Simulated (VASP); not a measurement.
# CoO (C2/m) in VASP: a series of runs, part 2 of 3

VASP 6.6.1. The steps go on from the part before.

## Step 3: Single point, revPBE+D3(BJ)+U, collinear spin, ferromagnetic start (9.50 Å³/atom)

This run uses another cell than the first one, of 9.50 Å³/atom.

File INCAR:

```
  PREC = Accurate
  ENCUT = 520
  EDIFF = 1E-6
  ISMEAR = 0
  SIGMA = 0.05
  LREAL = False
  LASPH = True
  NELM = 150
  ALGO = Normal
  ISIF = 2
  LWAVE = False
  LCHARG = False
  ISPIN = 2
  MAGMOM = 2.86 0.25
  LORBIT = 11
  LMAXMIX = 4
  LDAU = True
  LDAUTYPE = 2
  LDAUL = 2 -1
  LDAUU = 3.3 0
  LDAUJ = 0 0
  LDAUPRINT = 1
  GGA = RE
  IVDW = 12
  NBANDS = 18
```

File KPOINTS:

```
Automatic mesh
0
Gamma
  10 10 10
```

File POSCAR:

```
CoO
1.0
   -1.5047571510      1.5049616306      2.1272212576
    1.4771167737     -1.5049616306      2.1074469958
    1.5047571510      1.5049616306     -2.1272212576
Co O
1 1
Direct
    0.0000000000      0.0000000000      0.0000000000
    0.5000000000      0.5000000000      0.0000000000
```

Potentials or basis: VASP PAW PBE potentials, release 64 (Co, O).

Run with:

```bash
$ cat potpaw_PBE.64/Co/POTCAR potpaw_PBE.64/O/POTCAR > POTCAR
$ mpirun -np 1 vasp_std > vasp.out
```

It took 6 min on 1 thread of Intel Xeon Platinum 8488C (Sapphire Rapids), shared host; peak memory 0.29 GiB.

The run converged. Its results:

| Quantity | Value |
| --- | --- |
| Free energy | -11.6639 eV |
| Pressure | 19.7 GPa |
| Band gap on the k mesh | zero (filled and empty bands overlap) |
| Net moment | 3.00 μB per cell |
| Site moments | Co +2.73; O +0.25 μB |
| Valence electrons inside the program's atomic spheres | Co 7.83; O 5.02 |
| Dispersion energy per atom | -0.444 eV |

Stress tensor (GPa, compression positive):
```
19.34  0.00 -0.42
 0.00 19.91  0.00
-0.42  0.00 19.73
```

Levels at points of the mesh, in eV from the Fermi level:
Spin up:
```tsv
k point	band 7	band 8	band 9	band 10	band 11	band 12
(0.00, 0.00, 0.00)	-2.83	-2.83	-2.71	1.37	17.20	17.35
(0.50, 0.00, 0.00)	-3.05	-0.47	-0.43	5.40	9.73	13.74
(0.00, 0.50, 0.00)	-2.53	-0.45	-0.45	5.33	9.95	13.54
(0.50, 0.50, 0.00)	-3.99	-3.84	-3.30	6.19	10.30	11.17
(0.50, 0.00, 0.50)	-3.04	-0.48	-0.43	5.40	9.73	13.73
(0.50, 0.50, 0.50)	-3.99	-3.84	-3.30	6.19	10.31	11.16
```
Spin down:
| k point | band 3 | band 4 | band 5 | band 6 | band 7 | band 8 | band 9 | band 10 |
| --- | --- | --- | --- | --- | --- | --- | --- | --- |
| (0.00, 0.00, 0.00) | -2.34 | -2.33 | -2.24 | -0.93 | -0.93 | 1.53 | 1.53 | 1.91 |
| (0.50, 0.00, 0.00) | -4.27 | -4.03 | -1.46 | -0.01 | 0.53 | 3.88 | 3.99 | 5.66 |
| (0.00, 0.50, 0.00) | -4.32 | -4.32 | -1.09 | 0.41 | 0.41 | 3.88 | 3.89 | 5.58 |
| (0.50, 0.50, 0.00) | -3.64 | -3.54 | -2.87 | -0.55 | 0.26 | 2.12 | 2.42 | 7.18 |
| (0.50, 0.00, 0.50) | -4.27 | -4.03 | -1.46 | -0.01 | 0.53 | 3.88 | 3.99 | 5.66 |
| (0.50, 0.50, 0.50) | -3.64 | -3.54 | -2.87 | -0.55 | 0.26 | 2.12 | 2.42 | 7.18 |

Eigenvalues of the final occupation matrices:
```
    site  spin  trace               eigenvalues
site 1 d     1   4.93  0.97 0.97 0.97 1.01 1.01
site 1 d     2   2.24  0.13 0.13 0.51 0.51 0.96
```

Caveat: the cell stands under pressure; the PAW data sets were made with another functional, which shifts forces and pressure a little; a cell with one magnetic atom can't hold antiferromagnetic order, which such compounds often take. The state reached can hang on the start; a lower one may exist.

## Step 4: Single point, PBE+U, collinear spin, ferromagnetic start

This run uses another cell than the first one, of 9.58 Å³/atom.

File INCAR:

```
PREC = Accurate
ENCUT = 520
EDIFF = 1E-6
ISMEAR = 0
SIGMA = 0.05
LREAL = F
LASPH = T
NELM = 150
ALGO = Normal
ISIF = 2
LWAVE = F
LCHARG = F
ISPIN = 2
MAGMOM = 2.85 0
LORBIT = 11
LMAXMIX = 4
LDAU = T
LDAUTYPE = 2
LDAUL = 2 -1
LDAUU = 3.3 0
LDAUJ = 0 0
LDAUPRINT = 1
GGA = PE
NBANDS = 18
```

KPOINTS is that of step 3.

File POSCAR:

```
CoO
1.0
   -1.5085856023      1.5096864681      2.1325830990
    1.4818132539     -1.5096864681      2.1134241447
    1.5085856023      1.5096864681     -2.1325830990
Co O
1 1
Direct
    0.0000000000      0.0000000000      0.0000000000
    0.5000000000      0.5000000000      0.0000000000
```

Run with:

```bash
$ cat potpaw_PBE.64/Co/POTCAR potpaw_PBE.64/O/POTCAR > POTCAR
$ mpirun -np 1 vasp_std > vasp.out
```

It took 4.9 min on 1 thread of Intel Xeon Platinum 8488C (Sapphire Rapids), shared host; peak memory 0.26 GiB.

It converged, with:

```
Free energy                                           : -11.4900 eV
Pressure                                              : 1.1 GPa
Band gap on the k mesh                                : zero (filled and empty bands overlap)
Net moment                                            : 3.00 μB per cell
Site moments                                          : Co +2.73; O +0.25 μB
Valence electrons inside the program's atomic spheres : Co 7.81; O 5.01
```

Stress tensor (GPa, compression positive):
```
 3.52  0.00 -1.02
 0.00  2.73  0.00
-1.02  0.00 -3.02
```

Levels at points of the mesh, in eV from the Fermi level:
Spin up:
| k point | band 7 | band 8 | band 9 | band 10 | band 11 | band 12 |
| --- | --- | --- | --- | --- | --- | --- |
| (0.00, 0.00, 0.00) | -2.82 | -2.75 | -2.66 | 1.29 | 17.11 | 17.21 |
| (0.50, 0.00, 0.00) | -2.91 | -0.53 | -0.40 | 5.34 | 9.59 | 13.61 |
| (0.00, 0.50, 0.00) | -2.59 | -0.52 | -0.39 | 5.25 | 9.81 | 13.41 |
| (0.50, 0.50, 0.00) | -3.93 | -3.88 | -3.10 | 6.04 | 10.21 | 11.02 |
| (0.50, 0.00, 0.50) | -3.10 | -0.50 | -0.40 | 5.32 | 9.60 | 13.63 |
| (0.50, 0.50, 0.50) | -3.92 | -3.89 | -3.68 | 6.08 | 10.16 | 11.24 |
Spin down:
```
           k point  band 2  band 3  band 4  band 5  band 6  band 7  band 8  band 9  band 10  band 11
(0.00, 0.00, 0.00)   -2.51   -2.32   -2.29   -2.20   -0.98   -0.95    1.18    1.64     1.82    16.98
(0.50, 0.00, 0.00)   -7.44   -4.24   -4.00   -1.37   -0.03    0.42    3.63    4.01     5.61    10.40
(0.00, 0.50, 0.00)   -7.54   -4.30   -4.20   -1.11    0.27    0.31    3.60    4.00     5.52    10.56
(0.50, 0.50, 0.00)   -6.15   -3.61   -3.49   -2.47   -0.97    0.24    1.77    2.49     7.01    10.60
(0.50, 0.00, 0.50)   -7.38   -4.22   -3.98   -1.44   -0.05    0.38    3.60    4.06     5.60    10.43
(0.50, 0.50, 0.50)   -6.20   -3.59   -3.48   -3.30   -0.01    0.24    2.10    2.20     7.02    10.60
```

Eigenvalues of the final occupation matrices:
```
    site  spin  trace               eigenvalues
site 1 d     1   4.93  0.97 0.97 0.97 1.01 1.01
site 1 d     2   2.24  0.13 0.14 0.50 0.51 0.96
```

Caveat: the stress differs along the axes, from -3 to 4 GPa; a cell with one magnetic atom can't hold antiferromagnetic order, which such compounds often take. The state reached can hang on the start; a lower one may exist.

## Step 5: Single point, revPBE+D4+U, collinear spin, ferromagnetic start

This run uses another cell than the first one, of 9.58 Å³/atom.

File INCAR:

```
ALGO     = Normal         # electronic algorithm
EDIFF    = 1E-7           # SCF threshold, eV
ENCUT    = 520            # plane-wave cutoff, eV
GGA      = RE             # functional
ISIF     = 2              # what is computed and relaxed
ISMEAR   = 0              # smearing method
ISPIN    = 2              # spin polarisation
IVDW     = 13             # dispersion correction
LASPH    = T              # aspherical terms in the spheres
LCHARG   = F              # write CHGCAR
LDAU     = T              # DFT+U
LDAUJ    = 0 0          
LDAUL    = 2 -1           # shell
LDAUPRINT= 1            
LDAUTYPE = 2            
LDAUU    = 3.3 0          # U, eV
LMAXMIX  = 4              # l up to which the mixer works
LORBIT   = 11             # projections on sites
LREAL    = F              # projectors in reciprocal space
LWAVE    = F              # write WAVECAR
MAGMOM   = 2.86 0         # initial moments
NBANDS   = 18             # bands
NELM     = 150            # most SCF steps
PREC     = Accurate       # precision mode
SIGMA    = 0.05           # smearing width, eV
```

File KPOINTS:

```
k-points
0
Gamma
  10 10 10
```

POSCAR is that of step 4.

Potentials or basis: VASP PAW PBE potentials, release 64 (Co, O).

Run with:

```bash
$ cat potpaw_PBE.64/Co/POTCAR potpaw_PBE.64/O/POTCAR > POTCAR
$ mpirun -np 1 vasp_std > vasp.out
```

OUTCAR:

```text
EDIFF = 1E-7
   ENCUT = 520
   GGA = RE
   ISIF = 2
   ISMEAR = 0
   ISPIN = 2
   IVDW = 13
   LASPH = T
   LORBIT = 11
   LREAL = F
   NELM = 150
   PREC = Accurate

 ion  position               nearest neighbor table
   1  0.000  0.000  0.000-   2 2.12   2 2.12   2 2.12   2 2.12   2 2.12   2 2.12
   2  0.500  0.500  0.000-   1 2.12   1 2.12   1 2.12   1 2.12   1 2.12   1 2.12

  LATTYP: Found a base centered monoclinic cell.
 ALAT       =     5.1622987650
 B/A-ratio  =     0.5848892274
 C/A-ratio  =     0.5792884848
 COS(beta)  =    -0.5688329383

  Lattice vectors:

 A1 = (  -1.4818132539,  -1.5096864681,  -2.1134241447)
 A2 = (  -1.4818132539,   1.5096864681,  -2.1134241447)
 A3 = (   2.9903988562,   0.0000000000,  -0.0191589543)

Analysis of symmetry for initial positions (statically):
=====================================================================
 Subroutine PRICEL returns:
 Original cell was already a primitive cell.

 Routine SETGRP: Setting up the symmetry group for a
 base centered monoclinic supercell.

 Subroutine GETGRP returns: Found  4 space group operations
 (whereof  4 operations were pure point group operations)
 out of a pool of  4 trial point group operations.

The static configuration has the point symmetry C_2h.

Analysis of symmetry for dynamics (positions and initial velocities):
=====================================================================
 Subroutine PRICEL returns:
 Original cell was already a primitive cell.

 Routine SETGRP: Setting up the symmetry group for a
 base centered monoclinic supercell.

 Subroutine GETGRP returns: Found  4 space group operations
 (whereof  4 operations were pure point group operations)
[... 188 lines left out ...]
  o =  1.0126  v = -1.0000  0.0073 -0.0000  0.0000 -0.0000  0.0000  0.0000  0.0000  0.0000  0.0000      0.0000  0.0000  0.0000  0.0000  0.0000  0.0000  0.0000  0.0000  0.0000  0.0000
  o =  1.0135  v =  0.0000 -0.0000 -1.0000  0.0025 -0.0052  0.0000  0.0000  0.0000  0.0000  0.0000      0.0000  0.0000  0.0000  0.0000  0.0000  0.0000  0.0000  0.0000  0.0000  0.0000

 number of electron      15.0000005 magnetization       3.0000049

 Free energy of the ion-electron system (eV)
  ---------------------------------------------------
  ext. energy  EPLUGINS =         0.00000000
  ---------------------------------------------------
  free energy    TOTEN  =       -10.77695876 eV

  energy without entropy =      -10.77422853  energy(sigma->0) =      -10.77559365

 E-fermi :   7.9697     XC(G=0): -12.2960

 val. band max:        7.9680823311   @ k =   0.5000  -0.2000   0.3000
 cond. band min:       7.9698768603   @ k =   0.5000  -0.0000   0.2000
 fundamental gap:      0.0017945291
 Fermi energy:         7.9696630068

 spin component 1

 k-point     1 :       0.0000    0.0000    0.0000
  band No.  band energies     occupation
      1     -11.9930      1.00000
      2       2.7951      1.00000
      3       3.0805      1.00000
      4       3.1469      1.00000
      5       3.1471      1.00000
      6       3.9384      1.00000
[... 1001 lines left out ...]
     17      37.4033      0.00000
     18      37.9388      0.00000

 [... further k-points ...]

------------------------ aborting loop because EDIFF is reached ----------------------------------------

  DFT-D4 for vdW energy calculation

  Edisp (eV):   -1.07015

  FORCE on cell =-STRESS in cart. coord.  units (eV):
  Direction    XX          YY          ZZ          XY          YZ          ZX
  --------------------------------------------------------------------------------------
  -------------------------------------------------------------------------------------
  Total       0.18517     0.08490    -0.63898     0.00000     0.00000    -0.12263
  in kB      15.47764     7.09630   -53.40945     0.00000     0.00000   -10.25038
  external pressure =      -10.28 kB  Pullay stress =        0.00 kB

 VOLUME and BASIS-vectors are now :
 -----------------------------------------------------------------------------
  energy-cutoff  :      520.00
  volume of cell :       19.17
      direct lattice vectors                 reciprocal lattice vectors
    -1.508585602  1.509686468  2.132583099     0.001508966  0.331194596  0.235524892
     1.481813254 -1.509686468  2.113424145     0.335926028  0.000000000  0.237633492
     1.508585602  1.509686468 -2.132583099     0.334417062  0.331194596  0.002108600

 POSITION                                       TOTAL-FORCE (eV/Angst)
 -----------------------------------------------------------------------------------
      0.00000      0.00000      0.00000        -0.000000      0.000000      0.000000
     -0.01339      0.00000      2.12300         0.000000     -0.000000      0.000000
 -----------------------------------------------------------------------------------
    total drift:                               -0.000000      0.000000     -0.000000

  FREE ENERGIE OF THE ION-ELECTRON SYSTEM (eV)
  ---------------------------------------------------
  free  energy   TOTEN  =       -11.8471117218 eV

  energy  without entropy=      -11.8443814918  energy(sigma->0) =      -11.84574661

 total charge

# of ion       s       p       d       tot
------------------------------------------
    1        0.300   0.368   7.138   7.806
    2        1.556   3.462   0.000   5.018
--------------------------------------------------
tot          1.857   3.830   7.138  12.824

 magnetization (x)

# of ion       s       p       d       tot
------------------------------------------
    1        0.020   0.017   2.701   2.739
    2        0.023   0.225   0.000   0.248
--------------------------------------------------
tot          0.044   0.242   2.701   2.986
```

Wall time 5 min (1 thread of Intel Xeon Platinum 8488C (Sapphire Rapids), shared host); peak memory 0.27 GiB.

Results:

| Property | Result |
| --- | --- |
| Free energy | -11.8471 eV |
| Pressure | -1.0 GPa |
| Band gap on the k mesh | zero (filled and empty bands overlap) |
| Net moment | 3.00 μB per cell |
| Site moments | Co +2.74; O +0.25 μB |
| Valence electrons inside the program's atomic spheres | Co 7.81; O 5.02 |
| Dispersion energy per atom | -0.535 eV |

Levels at points of the mesh, in eV from the Fermi level:
Spin up:
```csv
k point,band 7,band 8,band 9,band 10,band 11,band 12
"(0.00, 0.00, 0.00)",-2.84,-2.76,-2.67,1.31,17.16,17.23
"(0.50, 0.00, 0.00)",-2.94,-0.56,-0.43,5.38,9.64,13.67
"(0.00, 0.50, 0.00)",-2.64,-0.56,-0.42,5.29,9.85,13.47
"(0.50, 0.50, 0.00)",-3.94,-3.93,-3.14,6.09,10.27,11.04
"(0.50, 0.00, 0.50)",-3.13,-0.54,-0.43,5.36,9.65,13.68
"(0.50, 0.50, 0.50)",-3.95,-3.93,-3.75,6.13,10.21,11.27
```
Spin down:
```tsv
k point	band 2	band 3	band 4	band 5	band 6	band 7	band 8	band 9	band 10	band 11
(0.00, 0.00, 0.00)	-2.55	-2.33	-2.30	-2.21	-0.98	-0.96	1.22	1.72	1.84	16.96
(0.50, 0.00, 0.00)	-7.44	-4.23	-3.99	-1.40	-0.03	0.41	3.66	4.06	5.62	10.45
(0.00, 0.50, 0.00)	-7.54	-4.30	-4.18	-1.15	0.26	0.30	3.63	4.06	5.53	10.62
(0.50, 0.50, 0.00)	-6.16	-3.62	-3.50	-2.46	-1.02	0.23	1.81	2.55	7.09	10.64
(0.50, 0.00, 0.50)	-7.38	-4.22	-3.97	-1.47	-0.05	0.37	3.63	4.12	5.61	10.49
(0.50, 0.50, 0.50)	-6.21	-3.60	-3.49	-3.34	0.00	0.23	2.13	2.27	7.11	10.64
```

Eigenvalues of the final occupation matrices:
```csv
site,spin,trace,eigenvalues
site 1 d,1,4.93,0.97 0.97 0.97 1.01 1.01
site 1 d,2,2.23,0.12 0.14 0.50 0.51 0.96
```

Caveat: the stress differs along the axes, from -5 to 2 GPa; the PAW data sets were made with another functional, which shifts forces and pressure a little; a cell with one magnetic atom can't hold antiferromagnetic order, which such compounds often take. The state reached can hang on the start; a lower one may exist.

(Part 2 of 3 ends here.)
